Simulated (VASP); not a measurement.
Write the native input for VASP 6.6.1 that does the following.

```
Task                   : single point
Functional             : PBE
Potentials or basis    : VASP PAW PBE potentials, release 64 (K_sv, Cl)
Cutoff                 : 520 eV
k mesh                 : 12 × 12 × 12
Occupations            : gaussian, width 0.1 eV
Spin                   : no spin polarisation
Dipole correction      : no
Further INCAR settings : ALGO = Normal; EDIFF = 1e-06; NBANDS = 18
```

The structure of KCl2 lies in POSCAR:

```
KCl2
1.0
    2.7764056661      1.6029585587      3.5037166354
   -2.7764056661      1.6029585587      3.5037166354
    0.0000000000     -3.2059171174      3.5037166354
K Cl
1 2
Direct
    0.5000000000      0.5000000000      0.5000000000
    0.8154374838      0.8154374838      0.8154374838
    0.1845625162      0.1845625162      0.1845625162
```

The cell was generated, and may not be a known phase.

These files were run (other wordings do the same):

INCAR

```
SYSTEM = KCl2
  PREC = Accurate
  ENCUT = 520
  EDIFF = 1E-6
  ISMEAR = 0
  SIGMA = 0.1
  LREAL = .False.
  LASPH = .True.
  NELM = 60
  ALGO = Normal
  ISIF = 2
  LWAVE = .False.
  LCHARG = .True.
  GGA = PE
  LELF = .True.
  LVHAR = .True.
  NBANDS = 18
```

KPOINTS

```
Automatic mesh
0
Gamma
  12 12 12
  0 0 0
```

Potentials or basis: VASP PAW PBE potentials, release 64 (K_sv, Cl).

The run is started by

```bash
$ cat potpaw_PBE.64/K_sv/POTCAR potpaw_PBE.64/Cl/POTCAR > POTCAR
$ mpirun -np 1 vasp_std > vasp.out
```

Results of the run:

```json
{
  "Pressure": "0.0 GPa",
  "Band gap on the k mesh": "zero (an odd number of electrons rules out a gap without spin polarisation)"
}
```

Caveat: an odd number of electrons without spin polarisation forces a metal; a magnetic or distorted state may lie lower.

Run time: 93 s on 1 thread of Intel(R) Xeon(R) 6975P-C (Granite Rapids), with other jobs on the host, peak memory 0.41 GiB.
